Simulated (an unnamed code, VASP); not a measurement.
**BaZrO3: VASP beside the unnamed code**

```
Ba Zr O
1.0
    -0.00073    4.22611    0.00109
    -0.00036    0.00108    4.22850
     8.44846   -0.00144   -0.00071
Ba Zr O
2 2 6
Direct
  0.00002 0.99973 0.00000
  0.00006 0.99970 0.49996
  0.49999 0.49985 0.24998
  0.49998 0.49989 0.74999
  0.49999 0.50019 0.99999
  0.49997 0.50021 0.50002
  0.99998 0.50018 0.25003
  0.99999 0.50012 0.75003
  0.49995 0.00006 0.25000
  0.50006 0.00006 0.75001
```

Change from the starting cell: cell x2, atoms moved at random (sigma 0.15 Å) and cell strained at random (1.5 %), then relaxed without symmetry.

Alike in both runs: functional PBE; k mesh 4 × 4 × 2; occupations gaussian, width 0.1 eV; no spin polarisation.

The unnamed code relaxed the structure, and its values are those at the end. VASP's run is a single point on that final structure, the one shown.

```csv
,VASP,unnamed code
version,VASP 6.6.1,unnamed code
potentials or method,"VASP PAW PBE potentials, release 64 (Ba_sv, Zr_sv, O_h)","scalar-relativistic, plane waves, PAW"
plane-wave cutoff (eV),1340,420
valence electrons in the cell,80,80
```

```csv
,VASP,unnamed code,unnamed code less VASP
gap on the k mesh at the Fermi level (eV),3.13,3.17,+0.042
least direct gap on the mesh (eV),3.38,3.40,+0.019
pressure (GPa),1.0,0.1,-0.88
```

With one functional, cell and mesh, what is left measures potentials, basis and numerics.

Neither program's run includes spin-orbit coupling.

Run times:

- unnamed code: 188 s of wall time on 1 thread of an Intel Xeon at 2.5 GHz (Skylake/Cascade Lake), started by `dft run input.yaml --threads 1 --pin off --max-ram 2560MiB --backend cpu --events-out ev --progress --plain --runs-dir out`.

Each run was timed once on a shared host, so it is rough. The unnamed code's time covers its whole relaxation, of 6 steps. The unnamed code was a development build.
